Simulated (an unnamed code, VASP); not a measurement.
**Ba2SrP2 in VASP and in the unnamed code**

```
CELL_PARAMETERS angstrom
5.08223 0.00000 0.00000
-2.54111 4.40134 0.00000
0.00000 0.00000 7.88236
ATOMIC_POSITIONS crystal
Ba 0.33333 0.66667 0.66312
Ba 0.66667 0.33333 0.33688
Sr 0.00000 0.00000 0.00000
P 0.66667 0.33333 0.78592
P 0.33333 0.66667 0.21408
```

Alike in both runs: functional PBE; k mesh 4 × 4 × 2; occupations gaussian, width 0.2 eV; no spin polarisation.

The unnamed code relaxed the structure, and its values are those at the end. VASP's run is a single point on that final structure, the one shown.

|  | VASP | unnamed code |
| --- | --- | --- |
| version | VASP 6.6.1 | unnamed code |
| potentials or method | VASP PAW PBE potentials, release 64 (Ba_sv, Sr_sv, P) | scalar-relativistic, plane waves, PAW |
| plane-wave cutoff (eV) | 520 | 420 |
| valence electrons in the cell | 40 | 40 |

|  | VASP | unnamed code | unnamed code less VASP |
| --- | --- | --- | --- |
| gap on the k mesh at the Fermi level (eV) | 1.39 | 1.40 | +0.014 |
| least direct gap on the mesh (eV) | 1.57 | 1.58 | +0.014 |
| pressure (GPa) | 0.5 | 0.1 | -0.46 |
| rms of the force components (eV/Å) | 0.028 | 0.009 | -0.0198 |

With one functional, cell and mesh, what is left measures potentials, basis and numerics.

Neither program's run includes spin-orbit coupling.

Cost of the runs:

|  | VASP | unnamed code |
| --- | --- | --- |
| wall time | not given | 6 s |
| run on | 1 core | 1 thread |
| processor | Intel Xeon 6975P-C (Granite Rapids) | AMD EPYC 9R45 (Zen 5) |
| launch command | `mpirun -np 1 vasp_std > vasp.out` | `dft run input.yaml --threads 1 --pin off --max-ram 2560MiB --backend cpu --events-out ev --progress --plain --runs-dir out` |

Each run was timed once on a host shared with other jobs, which can slow it. The unnamed code's time covers its whole relaxation, of 6 steps. The unnamed code was a development build. These times show the scale of the cost.
